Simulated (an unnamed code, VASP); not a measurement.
## Two plane-wave programs on SbP

```
P Sb
1.0
     3.69614    0.00000    0.00000
    -1.84807    3.20095    0.00000
     0.00000    0.00000   20.38515
P Sb
1 1
Direct
  0.33333 0.66667 0.29151
  0.66667 0.33333 0.22075
```

Alike in both runs: task single point; functional PBE; dispersion D3(BJ); k mesh 9 × 9 × 1; occupations gaussian, width 0.05 eV; no spin polarisation.

```csv
,VASP,unnamed code
version,VASP 6.6.1,unnamed code
potentials or method,"VASP PAW PBE potentials, release 64 (P, Sb), cutoff 400 eV","scalar-relativistic, plane waves, PAW"
valence electrons in the cell,10,20
```

```tsv
	VASP	unnamed code	unnamed code less VASP
gap on the k mesh at the Fermi level (eV)	1.67	1.66	-0.009
least direct gap on the mesh (eV)	2.21	2.22	+0.011
rms of the force components (eV/Å)	0.029	0.000	-0.0287
```

Atom by atom the forces differ by 0.029 eV/Å (rms over components). VASP's potentials hold 10 valence electrons a cell and the unnamed code's 20, so a difference there can come from the potentials and not from the codes.

Neither program's run includes spin-orbit coupling.

How long it took:

- unnamed code: 4.2 s of wall time on 1 thread of an Arm Neoverse V2, started by `dft run input.yaml --threads 1 --pin off --max-ram 3072MiB --backend cpu --events-out ev --progress --plain --runs-dir out`.

Each time is that of a single run on a shared host, so it is rough. A time includes anything else that the run computed. The unnamed code was a development build. These times show the scale of the cost.
